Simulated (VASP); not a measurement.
# AlSi7O15 (a cell with a defect) in VASP: notebook

The runs below take AlSi7O15 (a cell with a defect) through single point, with PBE.

All numbers are computed with VASP 6.6.1; they aren't measurements. Logs are shortened: lines on timing, memory, paths and dates and some standing lists are left out, and cuts for length are marked.

## (1) The cell of the first run

The cell holds a defect, 23 atoms: a = 8.726 Å, b = 8.726 Å, c = 7.186 Å, α = 65.69°, β = 65.69°, γ = 48.63°.

## (2) Single point, PBE, collinear spin

Contents of INCAR:

```
ALGO     = Normal         # electronic algorithm
EDIFF    = 1E-6           # SCF threshold, eV
ENCUT    = 520            # plane-wave cutoff, eV
GGA      = PE             # functional
GGA_COMPAT= F            
ISIF     = 2              # what is computed and relaxed
ISMEAR   = 0              # smearing method
ISPIN    = 2              # spin polarisation
LASPH    = T              # aspherical terms in the spheres
LCHARG   = F              # write CHGCAR
LORBIT   = 11             # projections on sites
LREAL    = F              # projectors in reciprocal space
LWAVE    = F              # write WAVECAR
MAGMOM   = 0 0 0 0.07 0 0 0 0.01 0 0 0 0.04 0 0 0.02 0 0.02 0 0 0.02 0.05 0 0.06 # initial moments
NBANDS   = 82             # bands
NELM     = 200            # most SCF steps
NUPDOWN  = 1.0            # fixed moment
PREC     = Accurate       # precision mode
SIGMA    = 0.01           # smearing width, eV
```

Contents of KPOINTS:

```
Automatic mesh
0
Gamma
  1 1 1
  0.25 0.25 0.25
```

Contents of POSCAR:

```
AlSi7O15
1.0
    0.0000000000      5.0813926900      7.0944098900
    5.0813926900      0.0000000000      7.0944098900
    5.0813926900      5.0813926900      0.0000000000
Si Al O
7 1 15
Direct
    0.2466389574      0.2542296407      0.4632997282
    0.7365637188      0.7588386134      0.9601502830
    0.0784297449      0.6621081117      0.1239992404
    0.5893599686      0.1719106551      0.6082017706
    0.4192032027      0.8366731223      0.3753237626
    0.9270370881      0.3253225557      0.8865405051
    0.0190408742     -0.0040456803      0.2862612355
    0.5209606460      0.4918266238      0.7867633925
    0.0948420412      0.2325038106      0.6795899821
    0.5452307826      0.7732800449      0.1468541765
    1.0328764572      0.8244495142      0.2312439595
    0.3955317444      0.2870057605      0.5033843693
    0.8728406183      0.7790873497      1.0349132835
    0.1933354623      0.8844399431      0.4182055047
    0.7223283431      0.3451335929      0.9126627652
    0.0446807410      0.1564907758      0.0811052561
    0.5462449203      0.6433031639      0.5501555555
    0.3900192079      0.0442221258      0.3710045666
    0.8746600665      0.5480732950      0.8717327815
    0.2786679009      0.5911903603      0.9374501746
    0.7913029681      0.1378314085      0.4320092340
    0.1059233430      0.4591888391      0.3020029541
    0.6323327682      0.9598254857      0.7715033453
```

Potentials or basis: VASP PAW PBE potentials, release 64 (Si, Al, O).

Started as:

```bash
cat potpaw_PBE.64/Si/POTCAR potpaw_PBE.64/Al/POTCAR potpaw_PBE.64/O/POTCAR > POTCAR
mpirun -np 1 vasp_std > vasp.out
```

OUTCAR:

```text
EDIFF = 1E-6
   ENCUT = 520
   GGA = PE
   ISIF = 2
   ISMEAR = 0
   ISPIN = 2
   LASPH = T
   LORBIT = 11
   LREAL = F
   NELM = 200
   NUPDOWN = 1.0
   PREC = Accurate

 ion  position               nearest neighbor table
   1  0.247  0.254  0.463-   9 1.61  22 1.62  18 1.63  12 1.65   4 3.11   3 3.11   6 3.11   5 3.13

   2  0.737  0.759  0.960-  13 1.62  10 1.62  19 1.63  23 1.64   5 3.07   3 3.12
   3  0.078  0.662  0.124-  20 1.60  22 1.63  13 1.63  11 1.63   1 3.11   2 3.12
   4  0.589  0.172  0.608-  21 1.61  23 1.61  12 1.62   1 3.11   8 3.15
   5  0.419  0.837  0.375-  17 1.61  10 1.63  14 1.64  18 1.64   7 3.04   2 3.07   1 3.13   8 3.14

   6  0.927  0.325  0.887-  15 1.61   9 1.63  16 1.63  19 1.64   7 3.03   8 3.10   1 3.11
   7  0.019  0.996  0.286-  11 1.62  16 1.62  14 1.62  21 1.64   6 3.03   5 3.04
   8  0.521  0.492  0.787-  20 1.69  17 1.71  15 1.71   6 3.10   5 3.14   4 3.15
   9  0.095  0.233  0.680-   1 1.61   6 1.63
  10  0.545  0.773  0.147-   2 1.62   5 1.63
  11  0.033  0.824  0.231-   7 1.62   3 1.63
  12  0.396  0.287  0.503-   4 1.62   1 1.65
  13  0.873  0.779  0.035-   2 1.62   3 1.63
  14  0.193  0.884  0.418-   7 1.62   5 1.64
  15  0.722  0.345  0.913-   6 1.61   8 1.71
  16  0.045  0.156  0.081-   7 1.62   6 1.63
  17  0.546  0.643  0.550-   5 1.61   8 1.71
  18  0.390  0.044  0.371-   1 1.63   5 1.64
  19  0.875  0.548  0.872-   2 1.63   6 1.64
  20  0.279  0.591  0.937-   3 1.60   8 1.69
  21  0.791  0.138  0.432-   4 1.61   7 1.64
  22  0.106  0.459  0.302-   1 1.62   3 1.63
  23  0.632  0.960  0.772-   4 1.61   2 1.64

  LATTYP: Found a body centered tetragonal cell.
 ALAT       =     7.1861744579
 C/A-ratio  =     1.9744608015

  Lattice vectors:

 A1 = (  -5.0813926900,   0.0000000000,   7.0944098900)
 A2 = (   5.0813926900,   0.0000000000,   7.0944098900)
 A3 = (   0.0000000000,   5.0813926900,  -7.0944098900)

Analysis of symmetry for initial positions (statically):
=====================================================================
 Subroutine PRICEL returns:
 Original cell was already a primitive cell.

 Routine SETGRP: Setting up the symmetry group for a
 body centered tetragonal supercell.

 Subroutine GETGRP returns: Found  1 space group operations
 (whereof  1 operations were pure point group operations)
 out of a pool of 16 trial point group operations.

The static configuration has the point symmetry C_1 .

Analysis of symmetry for dynamics (positions and initial velocities):
=====================================================================
 Subroutine PRICEL returns:
 Original cell was already a primitive cell.

 Routine SETGRP: Setting up the symmetry group for a
 body centered tetragonal supercell.

 Subroutine GETGRP returns: Found  1 space group operations
 (whereof  1 operations were pure point group operations)
 out of a pool of 16 trial point group operations.

The dynamic configuration has the point symmetry C_1 .

Analysis of structural, dynamic, and magnetic symmetry:
=====================================================================
 Subroutine PRICEL returns:
 Original cell was already a primitive cell.

 Routine SETGRP: Setting up the symmetry group for a
 body centered tetragonal supercell.

 Subroutine GETGRP returns: Found  1 space group operations
 (whereof  1 operations were pure point group operations)
 out of a pool of 16 trial point group operations.

The overall configuration has the point symmetry C_1 .

 Subroutine INISYM returns: Found  1 space group operations
 (whereof  1 operations are pure point group operations),
 and found     1 'primitive' translations

----------------------------------------------------------------------------------------

                                     Primitive cell

  volume of cell :     366.3632

  direct lattice vectors                    reciprocal lattice vectors
     0.000000000  5.081392690  7.094409890    -0.098398221  0.098398221  0.070478025
     5.081392690  0.000000000  7.094409890     0.098398221 -0.098398221  0.070478025
     5.081392690  5.081392690  0.000000000     0.098398221  0.098398221 -0.070478025
[... 89 lines left out ...]
   total plane-waves  NPLWV = 264600
   dimension x,y,z NGX =    70 NGY =   70 NGZ =   54
   dimension x,y,z NGXF=   140 NGYF=  140 NGZF=  108
   ions per type =               7   1  15
   NGX,Y,Z   is equivalent  to a cutoff of  13.34, 13.34, 12.49 a.u.
   NGXF,Y,Z  is equivalent  to a cutoff of  26.67, 26.67, 24.98 a.u.
 SYSTEM =  unknown system
   PREC   = accura    normal or accurate (medium, high low for compatibility)
   ISTART =      0    job   : 0-new  1-cont  2-samecut
   ICHARG =      2    charge: 1-file 2-atom 10-const
   ISPIN  =      2    spin polarized calculation?
   LNONCOLLINEAR =      F non collinear calculations
   LSORBIT =      F    spin-orbit coupling
   LASPH  =      T    aspherical Exc in radial PAW
   ENCUT  =  520.0 eV  38.22 Ry    6.18 a.u.  16.23 16.23 13.36*2*pi/ulx,y,z
   NELM   =    200;   NELMIN=  2; NELMDL= -5     # of ELM steps
   EDIFF  = 0.1E-05   stopping-criterion for ELM
   LREAL  =      F    real-space projection
   EDIFFG = 0.1E-04   stopping-criterion for IOM
   NSW    =      0    number of steps for IOM
   IBRION =     -1    ionic relax: 0-MD 1-quasi-New 2-CG
   NFREE  =      0    steps in history (QN), initial steepest desc. (CG)
   ISIF   =      2    stress and relaxation
   ISYM   =      2    0-nonsym 1-usesym 2-fastsym
   POTIM  = 0.5000    time-step for ionic-motion
   TEBEG  =    0.0;   TEEND  =   0.0 temperature during run
   PSTRESS=    0.0 pullay stress
   NELECT =     121.0000    total number of electrons
   NUPDOWN=       1.0000    fix difference up-down
   EMIN   =  10.00;   EMAX   =-10.00  energy-range for DOS
   EFERMI =   0.00;   METHOD = LEGACY
   ISMEAR =     0;   SIGMA  =   0.01  broadening in eV -4-tet -1-fermi 0-gaus
   EFERMI_NEDOS =   21; number of points for ismear=-14 and -15
   IALGO  =     38    algorithm
   IMIX   =      4    mixing-type and parameters
     AMIX     =   0.40;   BMIX     =  1.00
     AMIX_MAG =   1.60;   BMIX_MAG =  1.00
  volume/ion in A,a.u.               =      15.93       107.49
  Fermi-wavevector in a.u.,A,eV,Ry     =   1.131617  2.138446 17.423028  1.280556
  Thomas-Fermi vector in A             =   2.268316
   LORBIT       =     11    0 simple, 1 ext, 2 COOP (PROOUT), +10 PAW based schemes
   GGA     = PE    functional components
   LHFCALC =     F    Hartree Fock is set to
   AEXX    =    0.0000 exact exchange contribution
   IVDW    =     0    specifies the selected vdW correction
   LEPSILON=     F    determine dielectric tensor
   LRPA    =     F    only Hartree local field effects (RPA)
 spin polarized calculation
 Gauss-broadening in eV      SIGMA  =   0.01
  energy-cutoff  :      520.00
  volume of cell :      366.36
 maximum number of plane-waves:      9873
 NGX is ok and might be reduce to    70

 number of electron     120.9999999 magnetization       1.0000731

 Free energy of the ion-electron system (eV)
  ---------------------------------------------------
  ext. energy  EPLUGINS =         0.00000000
  ---------------------------------------------------
  free energy    TOTEN  =      -177.20797080 eV

  energy without entropy =     -177.20797080  energy(sigma->0) =     -177.20797080

 E-fermi :  -0.3899     XC(G=0):  -7.9777

 val. band max:        0.6466506245   @ k =   0.2500   0.2500   0.2500
 cond. band min:       2.2797036567   @ k =   0.2500  -0.0000   0.0000
 fundamental gap:      1.6330530322
 Fermi energy:         0.7166705285

 spin component 1

 k-point     1 :       0.2500    0.2500    0.2500
  band No.  band energies     occupation
      1     -19.6300      1.00000
      2     -19.1557      1.00000
      3     -19.0532      1.00000
      4     -18.8369      1.00000
      5     -18.6254      1.00000
      6     -18.5538      1.00000
[... 289 lines left out ...]
     71       8.8623      0.00000
     72       9.0223      0.00000
 Fermi energy:        -0.3899486102

 spin component 2

 k-point     1 :       0.2500    0.2500    0.2500
  band No.  band energies     occupation
      1     -19.5944      1.00000
      2     -19.1277      1.00000
      3     -19.0275      1.00000
      4     -18.7965      1.00000
      5     -18.6057      1.00000
      6     -18.5281      1.00000
[... 289 lines left out ...]
     71       8.8781      0.00000
     72       9.0484      0.00000
 [bands above 72 left out]

------------------------ aborting loop because EDIFF is reached ----------------------------------------

  FORCE on cell =-STRESS in cart. coord.  units (eV):
  Direction    XX          YY          ZZ          XY          YZ          ZX
  --------------------------------------------------------------------------------------
  -------------------------------------------------------------------------------------
  Total       -1.1892676      3.0867436      2.0399345     -0.1074461     -0.6892158     -5.2465685
  in kB       -5.2008983     13.4989303      8.9210302     -0.4698827     -3.0140749    -22.9442644
  external PRESSURE =       5.7396874 kB  Pullay stress =       0.0000000 kB

 VOLUME and BASIS-vectors are now :
 -----------------------------------------------------------------------------
  energy-cutoff  :      520.00
  volume of cell :      366.36
      direct lattice vectors                 reciprocal lattice vectors
     0.000000000  5.081392690  7.094409890    -0.098398221  0.098398221  0.070478025
     5.081392690  0.000000000  7.094409890     0.098398221 -0.098398221  0.070478025
     5.081392690  5.081392690  0.000000000     0.098398221  0.098398221 -0.070478025

 POSITION                                       TOTAL-FORCE (eV/Angst)
 -----------------------------------------------------------------------------------
      3.64605      3.60748      3.55337        -0.005724     -0.001540      0.022317
      8.73486      8.62167     10.60900        -0.006418     -0.031944      0.017525
      3.99452      1.02862      5.25368         0.050392     -0.032995     -0.021681
      3.96406      6.08528      5.40077         0.022298     -0.009815      0.025375
      6.15863      4.03730      8.90970        -0.026809     -0.010439      0.006720
      6.15795      9.21550      8.88475        -0.017071      0.029274      0.047464
[... 15 lines left out ...]
      3.86791      2.07283      4.00914        -0.002908      0.003763      0.002465
      8.79756      7.13344     11.29542         0.002651      0.014148     -0.006382
 -----------------------------------------------------------------------------------
    total drift:                               -0.000386     -0.000303      0.000329

  FREE ENERGIE OF THE ION-ELECTRON SYSTEM (eV)
  ---------------------------------------------------
  free  energy   TOTEN  =      -177.2079707986 eV

  energy  without entropy=     -177.2079707986  energy(sigma->0) =     -177.20797080

 total charge

# of ion       s       p       d       tot
------------------------------------------
    1        0.639   0.979   0.000   1.618
    2        0.638   0.980   0.000   1.617
    3        0.636   0.983   0.000   1.619
    4        0.670   0.932   0.000   1.602
    5        0.643   0.981   0.000   1.624
    6        0.643   0.982   0.000   1.625
[... 15 lines left out ...]
   22        1.548   3.693   0.000   5.241
   23        1.550   3.675   0.000   5.226
--------------------------------------------------
tot         28.087  62.411   0.000  90.498

 magnetization (x)

# of ion       s       p       d       tot
------------------------------------------
    1        0.002   0.003   0.000   0.006
    2        0.001   0.001   0.000   0.001
    3        0.001   0.001   0.000   0.001
    4        0.070   0.108   0.000   0.177
    5        0.001   0.000   0.000   0.001
    6        0.001   0.001   0.000   0.001
[... 15 lines left out ...]
   22        0.000   0.003   0.000   0.003
   23        0.005   0.048   0.000   0.053
--------------------------------------------------
tot          0.118   0.318   0.000   0.436
```

It took 9.9 min on 1 thread of Intel Xeon 8481C, shared host; peak memory 0.86 GiB.

Results:

* Free energy: -177.2080 eV
* Pressure: 0.6 GPa
* Largest force: 0.077 eV/Å
* Net moment: 1.00 μB per cell
* Site moments: Si +0.01, +0.00, +0.18 (each value once); Al +0.02; O +0.00, +0.01, +0.04, +0.02, +0.05 (each value once) μB
* Valence electrons inside the program's atomic spheres: Si 1.62, 1.60 (each value once); Al 0.78; O 5.25, 5.24, 5.21, 5.23, 5.19, 5.20, 5.22 (each value once)

Forces in eV/Å, atoms in the order of the input:
```
Si  -0.006 -0.002  0.022
Si  -0.006 -0.032  0.018
Si   0.050 -0.033 -0.022
Si   0.022 -0.010  0.025
Si  -0.027 -0.010  0.007
Si  -0.017  0.029  0.047
Si   0.034  0.010 -0.031
Al  -0.006 -0.006  0.022
O    0.014  0.002  0.005
O    0.019  0.011  0.003
O   -0.008 -0.001  0.012
O    0.004 -0.014 -0.021
O   -0.012  0.010 -0.007
O    0.006  0.001  0.013
O    0.003 -0.044 -0.038
O   -0.001 -0.019 -0.006
O    0.006  0.061 -0.047
O    0.000 -0.002 -0.010
O   -0.011 -0.002 -0.010
O   -0.035  0.016  0.022
O   -0.029  0.017 -0.001
O   -0.003  0.004  0.002
O    0.003  0.014 -0.006
```

Caveat: the k points lie up to 0.49 Å⁻¹ apart; the total moment is fixed, so each spin has its own Fermi level and the state may be an excited one.

(Continued in part 2 of 3.)
